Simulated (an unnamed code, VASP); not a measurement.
**One calculation of TiN, two programs**

```xyz
2
Lattice="0.0000 2.0863 2.0863 2.0863 0.0000 2.0863 2.0863 2.0863 0.0000" Properties=species:S:1:pos:R:3 pbc="T T T"
Ti    0.0000    0.0000    0.0000
N     2.0863    2.0863    2.0863
```

Alike in both runs: functional LDA; k mesh 8 × 8 × 8; occupations gaussian, width 0.1 eV; no spin polarisation.

The unnamed code relaxed the structure, and its values are those at the end. VASP's run is a single point on that final structure, the one shown.

|  | VASP | unnamed code |
| --- | --- | --- |
| version | VASP 6.6.1 | unnamed code |
| potentials or method | VASP PAW LDA potentials, release 64 (Ti_sv, N_h) | scalar-relativistic, plane waves, PAW |
| plane-wave cutoff (eV) | 1330 | 420 |
| valence electrons in the cell | 17 | 17 |

```csv
,VASP,unnamed code,unnamed code less VASP
gap on the k mesh at the Fermi level (eV),none,none,-
pressure (GPa),1.0,0.0,-0.94
```

The unnamed code warns that its potentials were made for another functional, while VASP's fit it. LDA's correlation is that of Perdew and Zunger in VASP and of Perdew and Wang (1992) in the unnamed code. A gap of «none» marks a metal or a gap that the smearing closes.

How long it took:

- unnamed code: 1.2 s of wall time on 4 threads of an AMD EPYC 7R43 (Zen 3), started by `dft run input.yaml --threads 4 --pin off --max-ram 10240MiB --backend cpu --events-out ev --progress --plain --runs-dir out`.

Each time is that of a single run on a host shared with other jobs, which can slow it. The unnamed code's time covers its whole relaxation, of 4 steps. The unnamed code was a development build.
